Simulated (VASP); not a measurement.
# Mo4HCS8 in VASP: further runs, part 2 of 2

VASP 6.6.1. The steps go on from the part before.

## 3. Single point, PBE, collinear spin, zero start

INCAR reads:

```
SYSTEM = Mo4HCS8
PREC = Accurate ; ENCUT = 520
EDIFF = 1E-6 ; ISMEAR = -1
SIGMA = 0.05 ; LREAL = .False.
LASPH = .True. ; NELM = 200
ALGO = Normal ; ISIF = 2
LWAVE = .False. ; LCHARG = .False.
ISPIN = 2 ; MAGMOM = 0 0 0 0 0 0 0 0 0 0 0 0 0 0
LORBIT = 11 ; LMAXMIX = 4
GGA = PE ; NBANDS = 72
GGA_COMPAT = .False. ; NELMDL = -8
```

KPOINTS reads:

```
Automatic mesh
0
Gamma
  2 2 1
  0 0 0
```

POSCAR reads:

```
Mo4HCS8
1.0
    6.3600000000      0.0000000000      0.0000000000
   -3.1800000000      5.5079220000      0.0000000000
    0.0000000000      0.0000000000     14.1500000000
Mo S C H
4 8 1 1
Direct
    0.0188189423     -0.0008614864      0.1781036749
   -0.0038988578      0.4752963096      0.1870390106
    0.5425096966      0.0217495818      0.1870530742
    0.5121203732      0.5057203061      0.1951090459
    0.2932208525      0.1687618307      0.3158055124
    0.3707315410      0.1833027047      0.0778744876
    0.3415057885      0.6762005707      0.2984432509
    0.3519286378      0.6658255146      0.0799756184
    0.8021448802      0.2156350435      0.3292184452
    0.8549823228      0.1627904317      0.0708053004
    0.8491591146      0.7247047071      0.3157427562
    0.8345596147      0.6471453299      0.0779068551
   -0.0359368420      0.0539121651      0.3202320848
    0.1848208260     -0.1668498574      0.1822385159
```

Potentials or basis: VASP PAW PBE potentials, release 64 (Mo_sv, S, C, H).

Command:

```console
cat potpaw_PBE.64/Mo_sv/POTCAR potpaw_PBE.64/S/POTCAR potpaw_PBE.64/C/POTCAR potpaw_PBE.64/H/POTCAR > POTCAR
mpirun -np 1 vasp_std > vasp.out
```

OUTCAR:

```text
SYSTEM = Mo4HCS8
   PREC = Accurate
   ENCUT = 520
   EDIFF = 1E-6
   ISMEAR = -1
   LREAL = .False.
   LASPH = .True.
   NELM = 200
   ISIF = 2
   ISPIN = 2
   LORBIT = 11
   GGA = PE
   NELMDL = -8

 ion  position               nearest neighbor table
   1  0.019  0.999  0.178-  14 1.83  13 2.10  10 2.36   6 2.40  12 2.40  11 2.47   5 2.47   2 3.11
                             3 3.11   4 3.19   4 3.19   3 3.26   2 3.26
   2  0.996  0.475  0.187-  14 1.97  10 2.38  12 2.40   7 2.48   8 2.48   9 2.50  11 2.86   3 2.88
                             1 3.11   4 3.18   4 3.19   1 3.26   3 3.48
   3  0.543  0.022  0.187-  14 1.97  10 2.38   6 2.40   7 2.48   8 2.48   9 2.50   5 2.86   2 2.88
                             1 3.11   4 3.18   4 3.19   1 3.26   2 3.48
   4  0.512  0.506  0.195-   7 2.38   8 2.40  12 2.43   6 2.43  11 2.54   5 2.54   3 3.18   2 3.18
                             1 3.19   1 3.19   2 3.19   3 3.19
   5  0.293  0.169  0.316-  13 1.84   1 2.47   4 2.54   3 2.86
   6  0.371  0.183  0.078-   3 2.40   1 2.40   4 2.43
   7  0.342  0.676  0.298-   4 2.38   2 2.48   3 2.48
   8  0.352  0.666  0.080-   4 2.40   2 2.48   3 2.48
   9  0.802  0.216  0.329-  13 1.79   3 2.50   2 2.50
  10  0.855  0.163  0.071-   1 2.36   2 2.38   3 2.38
  11  0.849  0.725  0.316-  13 1.84   1 2.47   4 2.54   2 2.86
  12  0.835  0.647  0.078-   2 2.40   1 2.40   4 2.43
  13  0.964  0.054  0.320-   9 1.79   5 1.84  11 1.84   1 2.10
  14  0.185  0.833  0.182-   1 1.83   3 1.97   2 1.97

  LATTYP: Found a hexagonal cell.
 ALAT       =     6.3600000000
[... 794 lines left out ...]
      0.12094      3.66732      1.13166         0.007797     -0.001082      0.013473
      4.41592      1.18770      4.65844         0.076222     -0.041986      0.004666
      4.92001      0.89664      1.00190        -0.002045      0.001722      0.014597
      3.09609      3.99162      4.46776        -0.007488      0.070227      0.005412
      3.24988      3.56443      1.10238         0.005653      0.004527      0.011516
      5.96000      0.29694      4.53128        -0.013262      0.004965      0.000204
     -1.47396      4.58893      2.57867        -0.002426      0.000412     -0.006953
 -----------------------------------------------------------------------------------
    total drift:                               -0.000262     -0.000078     -0.000338

  FREE ENERGIE OF THE ION-ELECTRON SYSTEM (eV)
  ---------------------------------------------------
  free  energy   TOTEN  =       -94.2985068718 eV

  energy  without entropy=      -94.2975083446  energy(sigma->0) =      -94.29800761

 total charge

# of ion       s       p       d       tot
------------------------------------------
    1        2.292   6.221   4.087  12.600
    2        2.273   6.185   3.928  12.386
    3        2.273   6.185   3.928  12.386
    4        2.275   6.195   3.897  12.366
    5        1.369   2.276   0.000   3.645
    6        1.364   2.333   0.000   3.697
    7        1.364   2.334   0.000   3.698
    8        1.365   2.317   0.000   3.681
    9        1.359   2.319   0.000   3.678
   10        1.364   2.332   0.000   3.697
   11        1.369   2.276   0.000   3.645
   12        1.364   2.333   0.000   3.697
   13        0.858   1.516   0.000   2.375
   14        0.538   0.024   0.000   0.563
--------------------------------------------------
tot         21.428  44.846  15.840  82.114

 magnetization (x)

# of ion       s       p       d       tot
------------------------------------------
    1        0.000   0.000  -0.000   0.000
    2        0.000   0.000  -0.000  -0.000
    3       -0.000   0.000   0.000   0.000
    4       -0.000  -0.000  -0.000  -0.000
    5       -0.000  -0.000   0.000  -0.000
    6        0.000   0.000   0.000   0.000
    7       -0.000   0.000   0.000   0.000
    8        0.000  -0.000   0.000  -0.000
    9        0.000   0.000   0.000   0.000
   10        0.000   0.000   0.000   0.000
   11        0.000   0.000   0.000   0.000
   12        0.000  -0.000   0.000   0.000
   13        0.000  -0.000   0.000   0.000
   14       -0.000  -0.000   0.000  -0.000
--------------------------------------------------
tot          0.000   0.000   0.000   0.000
```

Run time: 23 min. Hardware: 1 thread of Intel Xeon 8259CL, shared host; peak memory 0.85 GiB.

What came out:

```yaml
Free_energy: -94.2985 eV
Largest_force: 0.087 eV/Å
Net_moment: 0.00 μB per cell
Valence_electrons_inside_the_program's_atomic_spheres: Mo 12.60, 12.39, 12.37 (each value once); S 3.65, 3.70, 3.68 (each value once); C 2.38; H 0.56
```

Forces on the atoms (eV/Å):
```
Mo  -0.008  0.003  0.000
Mo   0.000 -0.014 -0.016
Mo   0.015  0.002 -0.019
Mo  -0.007  0.004 -0.014
S   -0.066 -0.030  0.000
S    0.000 -0.006  0.015
S    0.003  0.003 -0.010
S    0.008 -0.001  0.013
S    0.076 -0.042  0.005
S   -0.002  0.002  0.015
S   -0.007  0.070  0.005
S    0.006  0.005  0.012
C   -0.013  0.005  0.000
H   -0.002  0.000 -0.007
```

Caveat: the k points lie up to 0.57 Å⁻¹ apart.

## 4. Single point, PBE, collinear spin, zero start

INCAR reads:

```
PREC = Accurate ; ENCUT = 520
EDIFF = 1E-6 ; ISMEAR = -1
SIGMA = 0.05 ; LREAL = False
LASPH = True ; NELM = 200
ALGO = Normal ; ISIF = 2
LWAVE = False ; LCHARG = False
ISPIN = 2 ; MAGMOM = 0 0 0 0 0 0 0 0 0 0 0 0 0 0
LORBIT = 11 ; LMAXMIX = 4
GGA = PE ; NBANDS = 72
GGA_COMPAT = False ; NELMDL = -8
```

KPOINTS reads:

```
Automatic mesh
0
Gamma
  2 2 1
```

POSCAR reads:

```
Mo4HCS8
1.0
    6.3600000000      0.0000000000      0.0000000000
   -3.1800000000      5.5079220000      0.0000000000
    0.0000000000      0.0000000000     14.1500000000
Mo S C H
4 8 1 1
Direct
   -0.0134406001      0.0017716300      0.1675142049
   -0.0170633592      0.5002113320      0.1859841696
    0.4874664723      0.0194354604      0.1874566078
    0.4878180583      0.4869562423      0.1862447350
    0.3086902574      0.1684154206      0.3072861484
    0.3257316986      0.1704869822      0.0675891166
    0.3254102626      0.6717513429      0.2926854417
    0.3263384838      0.6724977224      0.0789434629
    0.8238400477      0.1710200326      0.3082901767
    0.8138238853      0.1737726133      0.0724616961
    0.8270503276      0.6820692087      0.3060048763
    0.8149006467      0.6557289664      0.0718129329
   -0.0086930001      0.0107162011      0.3189732862
    0.3799770224      0.2136902084      0.4021100353
```

Command:

```console
cat potpaw_PBE.64/Mo_sv/POTCAR potpaw_PBE.64/S/POTCAR potpaw_PBE.64/C/POTCAR potpaw_PBE.64/H/POTCAR > POTCAR
mpirun -np 1 vasp_std > vasp.out
```

Wall time 24 min (1 thread of Intel Xeon 8259CL, shared host); peak memory 0.85 GiB.

It converged, with:

| Quantity | Value |
| --- | --- |
| Free energy | -93.9354 eV |
| Largest force | 0.376 eV/Å |
| Net moment | 0.00 μB per cell |
| Valence electrons inside the program's atomic spheres | Mo 12.54, 12.41, 12.42 (each value once); S 3.68, 3.70, 3.71, 3.66 (each value once); C 2.42; H 0.58 |

Forces in eV/Å, atoms in the order of the input:
```
Mo  -0.076 -0.024 -0.066
Mo  -0.047  0.004 -0.032
Mo  -0.047 -0.013 -0.035
Mo  -0.058 -0.013 -0.023
S    0.002 -0.054  0.094
S   -0.072 -0.007  0.005
S   -0.066 -0.020  0.001
S   -0.058 -0.003  0.024
S    0.174 -0.111 -0.052
S   -0.093  0.008 -0.022
S   -0.001  0.080  0.017
S   -0.090 -0.030 -0.010
C    0.106  0.015  0.018
H    0.326  0.169  0.080
```

Levels at points of the mesh, in eV from the Fermi level:
Spin up:
```
           k point  band 53  band 54  band 55  band 56  band 57  band 58
(0.00, 0.00, 0.00)    -1.20     0.08     0.28     0.82     1.15     1.19
(0.50, 0.00, 0.00)    -1.50    -0.62    -0.08     0.66     0.71     0.99
(0.00, 0.50, 0.00)    -1.27    -0.63    -0.28     0.41     0.81     1.10
(0.50, 0.50, 0.00)    -1.25    -0.65    -0.29     0.40     0.80     1.11
```
Spin down:
```
           k point  band 51  band 52  band 53  band 54  band 55  band 56  band 57  band 58  band 59  band 60
(0.00, 0.00, 0.00)    -1.73    -1.64    -1.20     0.08     0.28     0.82     1.15     1.19     1.27     1.39
(0.50, 0.00, 0.00)    -1.75    -1.57    -1.50    -0.62    -0.08     0.66     0.71     0.99     1.24     1.43
(0.00, 0.50, 0.00)    -1.84    -1.60    -1.27    -0.63    -0.28     0.41     0.81     1.10     1.27     1.49
(0.50, 0.50, 0.00)    -1.85    -1.62    -1.25    -0.65    -0.29     0.40     0.80     1.11     1.28     1.48
```

Caveat: the k points lie up to 0.57 Å⁻¹ apart.

## 5. Overview

| cell | gap on the mesh (eV) | moment (μB) | largest force (eV/Å) |
| --- | --- | --- | --- |
| as given, atomic positions A | none | 0.00 | 0.09 |
| as given, atomic positions B | none | 0.00 | 0.09 |
| as given, atomic positions C | none | 0.00 | 0.38 |

Alike in all rows: task single point; level PBE; potentials or basis VASP PAW PBE potentials, release 64 (Mo_sv, S, C, H); spin collinear, zero start; k mesh 2 × 2 × 1; cutoff (eV) 520; smearing fermi-dirac 0.05 eV.

Caveats: all runs use coarse meshes.

Absolute energies hang on the potentials; compare differences alone.
